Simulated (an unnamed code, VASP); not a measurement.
# Se: VASP beside the unnamed code

```
CELL_PARAMETERS angstrom
-1.61828 1.61828 1.74603
1.61828 -1.61828 1.74603
1.61828 1.61828 -1.74603
ATOMIC_POSITIONS crystal
Se 0.00000 0.00000 0.00000
```

Change from the starting cell: strain -0.050 along x and y, +0.025 along z, atoms carried along.

Alike in both runs: task single point; functional PBEsol; k mesh 20 × 20 × 20; occupations gaussian, width 0.15 eV; no spin polarisation.

```csv
,VASP,unnamed code
version,VASP 6.6.1,unnamed code
potentials or method,"VASP PAW PBE potentials, release 64 (Se)","scalar-relativistic, plane waves, PAW"
plane-wave cutoff (eV),520,420
valence electrons in the cell,6,16
```

```tsv
	VASP	unnamed code	unnamed code less VASP
gap on the k mesh at the Fermi level (eV)	none	none	-
pressure (GPa)	5.1	5.0	-0.12
traceless stress, the component that is largest in VASP (GPa)	-3.67	-3.68	-0.010
```

VASP's potentials were made for PBE, not for PBEsol. A gap of «none» marks a metal or a gap that the smearing closes. VASP's potentials hold 6 valence electrons a cell and the unnamed code's 16, so a difference there can come from the potentials and not from the codes.

Time and hardware:

- unnamed code: 8 s of wall time on 1 thread (processor not recorded), started by `dft run input.yaml --threads 1 --pin off --max-ram 1228MiB --backend cpu --events-out ev --progress --plain --runs-dir out`.

Each run was timed once on a shared host, so it is rough. A time includes anything else that the run computed. The unnamed code was a development build.
